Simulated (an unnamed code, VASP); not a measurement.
**AlGaAs2 in VASP and in the unnamed code**

```
Al Ga As
1.0
     2.88793    2.88945    5.70723
    -2.88664   -2.88572    5.70472
     8.61944   -5.73150    2.85209
Al Ga As
5 5 10
Direct
  0.40017 0.99931 0.20043
  0.30070 0.49831 0.39952
  0.80003 0.99906 0.39944
  0.70062 0.49928 0.59971
  0.89980 0.49878 0.20055
  0.20039 0.99900 0.59977
  0.10034 0.49867 0.80002
  0.60009 0.99924 0.79996
  0.00026 0.99887 0.00019
  0.50015 0.49926 0.99987
  0.57639 0.87341 0.59914
  0.47594 0.37463 0.79934
  0.97547 0.87413 0.79998
  0.37521 0.87472 0.00083
  0.77408 0.87305 0.20044
  0.67476 0.37350 0.40017
  0.17474 0.87295 0.39894
  0.07492 0.37474 0.59917
  0.87517 0.37435 0.00085
  0.27413 0.37334 0.20027
```

Alike in both runs: task relaxation of cell and atoms; functional PBE; k mesh 3 × 3 × 2; occupations gaussian, width 0.1 eV; no spin polarisation.

```csv
,VASP,unnamed code
version,VASP 6.6.1,unnamed code
potentials or method,"VASP PAW PBE potentials, release 64 (Al, Ga_d, As), cutoff 600 eV","scalar-relativistic, plane waves, PAW"
valence electrons in the cell,130,230
```

|  | VASP | unnamed code | unnamed code less VASP |
| --- | --- | --- | --- |
| gap on the k mesh at the Fermi level, each at its own relaxed structure (eV) | 0.89 | 0.89 | -0.003 |
| relaxed volume (Å³/atom) | 23.64 | 23.59 | -0.051 |
| relaxed cell length with the largest relative difference (Å) | 10.749 | 10.724 | -0.0245 |

VASP's potentials hold 130 valence electrons a cell and the unnamed code's 230, so a difference there can come from the potentials and not from the codes.

Time and hardware:

- unnamed code: 62 s of wall time on 4 threads of an Arm Neoverse V2, started by `dft run input.yaml --threads 4 --pin off --max-ram 9216MiB --backend cpu --events-out ev --progress --plain --runs-dir out`.

Each run was timed once on a host shared with other jobs, which can slow it. The unnamed code's time covers its whole relaxation, of 3 steps. The unnamed code was a development build.
